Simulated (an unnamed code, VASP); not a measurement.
## One calculation of La4HfO, two programs

```
CELL_PARAMETERS angstrom
0.00000 4.46635 4.46635
4.46635 0.00000 4.46635
4.46635 4.46635 0.00000
ATOMIC_POSITIONS crystal
La 0.62352 0.62352 0.12945
La 0.62352 0.12945 0.62352
La 0.12945 0.62352 0.62352
La 0.62352 0.62352 0.62352
Hf 0.25000 0.25000 0.25000
O 0.00000 0.00000 0.00000
```

Change from the starting cell: species swapped into the ZrAlCo4 type (F-43m, No. 216).

Alike in both runs: functional PBE; k mesh 8 × 8 × 8; occupations gaussian, width 0.1 eV; no spin polarisation.

The unnamed code relaxed the structure, and its values are those at the end. VASP's run is a single point on that final structure, the one shown.

|  | VASP | unnamed code |
| --- | --- | --- |
| version | VASP 6.6.1 | unnamed code |
| potentials or method | VASP PAW PBE potentials, release 64 (La, Hf_pv, O) | scalar-relativistic, plane waves, PAW |
| plane-wave cutoff (eV) | 520 | 420 |
| valence electrons in the cell | 60 | 76 |

The unnamed code gave:

* gap on the k mesh at the Fermi level (eV): none
* pressure (GPa): 0.0
* rms of the force components (eV/Å): 0.001

Question: Estimate VASP's values.

Answer: gap on the k mesh at the Fermi level (eV): none; pressure (GPa): -0.1; rms of the force components (eV/Å): 0.009.

A gap of «none» marks a metal or a gap that the smearing closes. The functional is the same, so the differences come from potentials, cutoffs and numerics. VASP's potentials hold 60 valence electrons a cell and the unnamed code's 76, so a difference there can come from the potentials and not from the codes.

Spin-orbit coupling is off throughout.

Time and hardware:

|  | unnamed code | VASP |
| --- | --- | --- |
| wall time | 46 s | not given |
| run on | 1 thread | 1 core |
| processor | AMD EPYC 9R45 (Zen 5) | AMD EPYC 7R13 (Zen 3) |
| launch command | `dft run input.yaml --threads 1 --pin off --max-ram 2560MiB --backend cpu --events-out ev --progress --plain --runs-dir out` | `mpirun -np 1 vasp_std > vasp.out` |

Each run was timed once on a host shared with other jobs, which can slow it. The unnamed code's time covers its whole relaxation, of 4 steps. The unnamed code was a development build. These times show the scale of the cost.
